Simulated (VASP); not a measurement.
# IrS (Fm-3m) in VASP: notebook, part 2 of 2

VASP 6.6.1. The steps go on from the part before.

## (4) Relaxation of cell and atoms, PBEsol, target pressure 30 GPa, at which the enthalpy is minimised

INCAR reads:

```
SYSTEM = IrS
PREC     = Accurate       ! precision mode
ENCUT    = 500            ! plane-wave cutoff, eV
EDIFF    = 1E-7           ! SCF threshold, eV
ISMEAR   = -1             ! smearing method
SIGMA    = 0.05           ! smearing width, eV
LREAL    = .False.        ! projectors in reciprocal space
LASPH    = .True.         ! aspherical terms in the spheres
NELM     = 120            ! most SCF steps
ALGO     = Normal         ! electronic algorithm
ISIF     = 3              ! what is computed and relaxed
LWAVE    = .False.        ! write WAVECAR
LCHARG   = .False.        ! write CHGCAR
GGA      = PS             ! functional
IBRION   = 2              ! ionic algorithm
NSW      = 60             ! ionic steps
EDIFFG   = -0.01          ! ionic threshold
PSTRESS  = 300.0        
GGA_COMPAT= .False.      
NELMIN   = 4
```

KPOINTS reads:

```
Automatic mesh
0
Gamma
  9 9 9
  0 0 0
```

POSCAR reads:

```
IrS
1.0
    0.0000000000      2.6721059400      2.6721059400
    2.6721059400      0.0000000000      2.6721059400
    2.6721059400      2.6721059400      0.0000000000
Ir S
1 1
Direct
    0.0000000000      0.0000000000      0.0000000000
    0.5000000000      0.5000000000      0.5000000000
```

Potentials or basis: VASP PAW PBE potentials, release 64 (Ir, S).

Started as:

```sh
$ cat potpaw_PBE.64/Ir/POTCAR potpaw_PBE.64/S/POTCAR > POTCAR
$ mpirun -np 1 vasp_std > vasp.out
```

OUTCAR:

```text
SYSTEM = IrS
   PREC = Accurate
   ENCUT = 500
   EDIFF = 1E-7
   ISMEAR = -1
   LREAL = .False.
   LASPH = .True.
   NELM = 120
   ISIF = 3
   GGA = PS
   IBRION = 2
   NSW = 60
   EDIFFG = -0.01
   PSTRESS = 300.0
   NELMIN = 4

 ion  position               nearest neighbor table
   1  0.000  0.000  0.000-   2 2.67   2 2.67   2 2.67   2 2.67   2 2.67   2 2.67
   2  0.500  0.500  0.500-   1 2.67   1 2.67   1 2.67   1 2.67   1 2.67   1 2.67

  LATTYP: Found a face centered cubic cell.
 ALAT       =     5.3442118800

  Lattice vectors:

 A1 = (   0.0000000000,   2.6721059400,   2.6721059400)
 A2 = (   2.6721059400,   0.0000000000,   2.6721059400)
 A3 = (   2.6721059400,   2.6721059400,   0.0000000000)

Analysis of symmetry for initial positions (statically):
=====================================================================
 Subroutine PRICEL returns:
 Original cell was already a primitive cell.

 Routine SETGRP: Setting up the symmetry group for a
 face centered cubic supercell.

 Subroutine GETGRP returns: Found 48 space group operations
 (whereof 48 operations were pure point group operations)
 out of a pool of 48 trial point group operations.

The static configuration has the point symmetry O_h .

Analysis of symmetry for dynamics (positions and initial velocities):
=====================================================================
 Subroutine PRICEL returns:
 Original cell was already a primitive cell.

 Routine SETGRP: Setting up the symmetry group for a
 face centered cubic supercell.

 Subroutine GETGRP returns: Found 48 space group operations
 (whereof 48 operations were pure point group operations)
 out of a pool of 48 trial point group operations.

The dynamic configuration has the point symmetry O_h .

 Subroutine INISYM returns: Found 48 space group operations
 (whereof 48 operations are pure point group operations),
 and found     1 'primitive' translations

----------------------------------------------------------------------------------------

                                     Primitive cell

  volume of cell :      38.1585

  direct lattice vectors                    reciprocal lattice vectors
     0.000000000  2.672105940  2.672105940    -0.187118330  0.187118330  0.187118330
     2.672105940  0.000000000  2.672105940     0.187118330 -0.187118330  0.187118330
     2.672105940  2.672105940  0.000000000     0.187118330  0.187118330 -0.187118330

  length of vectors
     3.778928460  3.778928460  3.778928460     0.324098454  0.324098454  0.324098454

  position of ions in fractional coordinates (direct lattice)
     0.000000000  0.000000000  0.000000000
     0.500000000  0.500000000  0.500000000

  ion indices of the primitive-cell ions
   primitive index   ion index
                 1           1
                 2           2

----------------------------------------------------------------------------------------

 KPOINTS: Automatic mesh

Automatic generation of k-mesh.
 Grid dimensions read from file:
 generate k-points for:    9    9    9

 Generating k-lattice:

  Cartesian coordinates                     Fractional coordinates (reciprocal lattice)
    -0.020790926  0.020790926  0.020790926     0.111111111  0.000000000  0.000000000
     0.020790926 -0.020790926  0.020790926     0.000000000  0.111111111  0.000000000
     0.020790926  0.020790926 -0.020790926     0.000000000  0.000000000  0.111111111

  Length of vectors
     0.036010939  0.036010939  0.036010939

[... 51 lines left out ...]
   ENCUT  =  500.0 eV  36.75 Ry    6.06 a.u.   6.89  6.89  6.89*2*pi/ulx,y,z
   NELM   =    120;   NELMIN=  4; NELMDL= -5     # of ELM steps
   EDIFF  = 0.1E-06   stopping-criterion for ELM
   LREAL  =      F    real-space projection
   EDIFFG = -.1E-01   stopping-criterion for IOM
   NSW    =     60    number of steps for IOM
   IBRION =      2    ionic relax: 0-MD 1-quasi-New 2-CG
   NFREE  =      1    steps in history (QN), initial steepest desc. (CG)
   ISIF   =      3    stress and relaxation
   ISYM   =      2    0-nonsym 1-usesym 2-fastsym
   POTIM  = 0.5000    time-step for ionic-motion
   TEBEG  =    0.0;   TEEND  =   0.0 temperature during run
   PSTRESS=  300.0 pullay stress
   NELECT =      15.0000    total number of electrons
   NUPDOWN=      -1.0000    fix difference up-down
   EMIN   =  10.00;   EMAX   =-10.00  energy-range for DOS
   EFERMI =   0.00;   METHOD = LEGACY
   ISMEAR =    -1;   SIGMA  =   0.05  broadening in eV -4-tet -1-fermi 0-gaus
   EFERMI_NEDOS =   21; number of points for ismear=-14 and -15
   IALGO  =     38    algorithm
   IMIX   =      4    mixing-type and parameters
     AMIX     =   0.40;   BMIX     =  1.00
     AMIX_MAG =   1.60;   BMIX_MAG =  1.00
  volume/ion in A,a.u.               =      19.08       128.75
  Fermi-wavevector in a.u.,A,eV,Ry     =   1.199246  2.266246 19.567773  1.438191
  Thomas-Fermi vector in A             =   2.335114
   LORBIT       =      0    0 simple, 1 ext, 2 COOP (PROOUT), +10 PAW based schemes
   GGA     = PS    functional components
   LHFCALC =     F    Hartree Fock is set to
   AEXX    =    0.0000 exact exchange contribution
   IVDW    =     0    specifies the selected vdW correction
   LEPSILON=     F    determine dielectric tensor
   LRPA    =     F    only Hartree local field effects (RPA)
 conjugate gradient relaxation of ions
 non-spin polarized calculation
  energy-cutoff  :      500.00
  volume of cell :       38.16
 maximum number of plane-waves:       981
   NGX = 13   NGY = 13   NGZ = 13

--------------------------------------- Ionic step        1  -------------------------------------------

 number of electron      15.0000002 magnetization

 Free energy of the ion-electron system (eV)
  ---------------------------------------------------
  ext. energy  EPLUGINS =         0.00000000
  ---------------------------------------------------
  free energy    TOTEN  =       -12.42896023 eV

  energy without entropy =      -12.41345340  energy(sigma->0) =      -12.42120681

------------------------ aborting loop because EDIFF is reached ----------------------------------------

  FORCE on cell =-STRESS in cart. coord.  units (eV):
  Direction    XX          YY          ZZ          XY          YZ          ZX
  --------------------------------------------------------------------------------------
  -------------------------------------------------------------------------------------
  Total       -6.8860822     -6.8860822     -6.8860822     -0.0000000     -0.0000000      0.0000000
  in kB     -289.1290804   -289.1290804   -289.1290804     -0.0000000     -0.0000000      0.0000000
  external PRESSURE =    -589.1290804 kB  Pullay stress =     300.0000000 kB
[... 97 lines left out ...]
  energy  without entropy=      -13.0040525211  energy(sigma->0) =      -13.01052571

  enthalpy is  TOTEN    =        -6.5335763297 eV   P V=        6.4834225777

 E-fermi :   7.7984     XC(G=0): -12.1496

 val. band max:        7.7967551603   @ k =  -0.4444   0.3333   0.1111
 cond. band min:       7.8396891830   @ k =   0.2222   0.2222   0.0000
 fundamental gap:      0.0429340226
 Fermi energy:         7.7984025850

 k-point     1 :       0.0000    0.0000    0.0000
  band No.  band energies     occupation
      1      -7.8321      2.00000
      2       5.1549      2.00000
      3       5.1549      2.00000
      4       5.1549      2.00000
      5       5.1896      2.00000
      6       5.1896      2.00000
      7       5.6252      2.00000
      8       5.6252      2.00000
      9       5.6252      2.00000
     10       9.9190      0.00000
     11      18.2025      0.00000
[... 310 lines left out ...]
  band No.  band energies     occupation
      1      -6.3450      2.00000
      2       1.4945      2.00000
      3       3.8646      2.00000
      4       4.0805      2.00000
      5       4.0805      2.00000
      6       5.8951      2.00000
      7       7.3266      1.99984
      8       7.3266      1.99984
      9       8.0728      0.00823
     10       8.9589      0.00000
     11      17.7152      0.00000

 [... further k-points ...]

[... ionic steps 4 to 7 ...]

--------------------------------------- Ionic step        8  -------------------------------------------

 number of electron      15.0000001 magnetization

------------------------ aborting loop because EDIFF is reached ----------------------------------------
[... 71 lines left out ...]
--------------------------------------- Ionic step       10  -------------------------------------------

 number of electron      15.0000001 magnetization

 Free energy of the ion-electron system (eV)
  ---------------------------------------------------
  ext. energy  EPLUGINS =         0.00000000
  ---------------------------------------------------
  free energy    TOTEN  =       -13.24505803 eV

  energy without entropy =      -13.23816908  energy(sigma->0) =      -13.24161356

 E-fermi :  11.0159     XC(G=0): -13.2264

 val. band max:       10.9465039342   @ k =  -0.4444   0.3333   0.1111
 cond. band min:      11.1373471783   @ k =  -0.3333   0.4444   0.1111
 fundamental gap:      0.1908432441
 Fermi energy:        11.0159440355

 k-point     1 :       0.0000    0.0000    0.0000
  band No.  band energies     occupation
      1      -6.5701      2.00000
      2       7.0861      2.00000
      3       7.0861      2.00000
      4       7.0861      2.00000
      5       7.2567      2.00000
      6       7.2568      2.00000
      7       8.4468      2.00000
      8       8.4468      2.00000
      9       8.4468      2.00000
     10      14.8719      0.00000
     11      20.8564      0.00000
[... 355 lines left out ...]
  energy  without entropy=      -13.2381690843  energy(sigma->0) =      -13.24161356

  enthalpy is  TOTEN    =        -8.3372616638 eV   P V=        4.9077963705

 reached required accuracy - stopping structural energy minimisation
```

Wall time 69 s (1 thread of AMD EPYC 9R45 (Zen 5), shared host); peak memory 0.17 GiB.

Results:

```yaml
Free_energy: -13.2451 eV
Relaxed_volume: 13.11 Å³/atom
Relaxed_cell: a = 3.334 Å, b = 3.334 Å, c = 3.334 Å, α = 60.00°, β = 60.00°, γ = 60.00°
Space_group_after_relaxing_to_0.1_Å: Fm-3m (No. 225)
Energy_change_on_relaxing_the_run_minimises_the_enthalpy: -408.0 meV/atom
Ionic_steps: 10
Pressure_after_relaxing: 30.0 GPa
Band_gap_on_the_k_mesh: zero (an odd number of electrons rules out a gap without spin polarisation)
```

The path:
| step | energy change (eV) | largest force (eV/Å) | pressure (GPa) | volume (Å³) |
| --- | --- | --- | --- | --- |
| 1 | 0.0000 | 0.0000 | -28.91 | 38.16 |
| 2 | 45.7117 | 0.0000 | 1987.47 | 11.05 |
| 3 | -0.5880 | 0.0000 | -23.62 | 34.63 |
| 4 | -0.9066 | 0.0000 | -15.92 | 32.09 |
| 5 | -0.1542 | 0.0000 | 68.30 | 23.99 |
| 6 | -0.9277 | 0.0000 | 21.16 | 26.91 |
| 7 | -0.8311 | 0.0000 | 28.91 | 26.29 |
| 8 | -0.7917 | 0.0000 | 31.73 | 26.08 |
| 9 | -0.8750 | 0.0000 | 25.56 | 26.55 |
| 10 | -0.8161 | 0.0000 | 30.00 | 26.21 |

Final structure:
```cif
data_structure
_symmetry_space_group_name_H-M 'P 1'
_symmetry_Int_Tables_number 1
_cell_length_a 3.3342
_cell_length_b 3.3342
_cell_length_c 3.3342
_cell_angle_alpha 60.000
_cell_angle_beta 60.000
_cell_angle_gamma 60.000
_cell_volume 26.21
loop_
_atom_site_label
_atom_site_type_symbol
_atom_site_fract_x
_atom_site_fract_y
_atom_site_fract_z
_atom_site_occupancy
Ir1 Ir 0.00000 0.00000 0.00000 1
S1 S 0.50000 0.50000 0.50000 1
```

Levels at points of the mesh, in eV from the Fermi level:
| k point | band 5 | band 6 | band 7 | band 8 | band 9 | band 10 | band 11 |
| --- | --- | --- | --- | --- | --- | --- | --- |
| (0.00, 0.00, 0.00) | -3.76 | -3.76 | -2.57 | -2.57 | -2.57 | 3.86 | 9.84 |

Caveat: the cell is relaxed towards a set pressure, so the run minimises the enthalpy, not the energy; the volume moved by over 15 % at a fixed basis, so the end points are rough; the PAW data sets were made with another functional, which shifts forces and pressure a little; spin-orbit coupling is left out, which moves the levels of the heavy elements.

## (5) Overview

```csv
cell,gap on the mesh (eV),pressure (GPa)
relaxed to 10 GPa,none,10.0
relaxed to 20 GPa,none,20.0
relaxed to 30 GPa,none,30.0
```

Alike in all rows: task relaxation of cell and atoms; level PBEsol; potentials or basis VASP PAW PBE potentials, release 64 (Ir, S); no spin polarisation; k mesh 9 × 9 × 9; cutoff (eV) 500; smearing fermi-dirac 0.05 eV.

Caveats: the cell is relaxed towards a set pressure, so the run minimises the enthalpy, not the energy; the volume moved by over 15 % at a fixed basis, so the end points are rough; the PAW data sets were made with another functional, which shifts forces and pressure a little; spin-orbit coupling is left out, which moves the levels of the heavy elements.

Total energies depend on the potentials used, so only differences within one code and one set of settings carry meaning.

The gap in the log of VASP goes by the Fermi energy; the results here count the filled bands.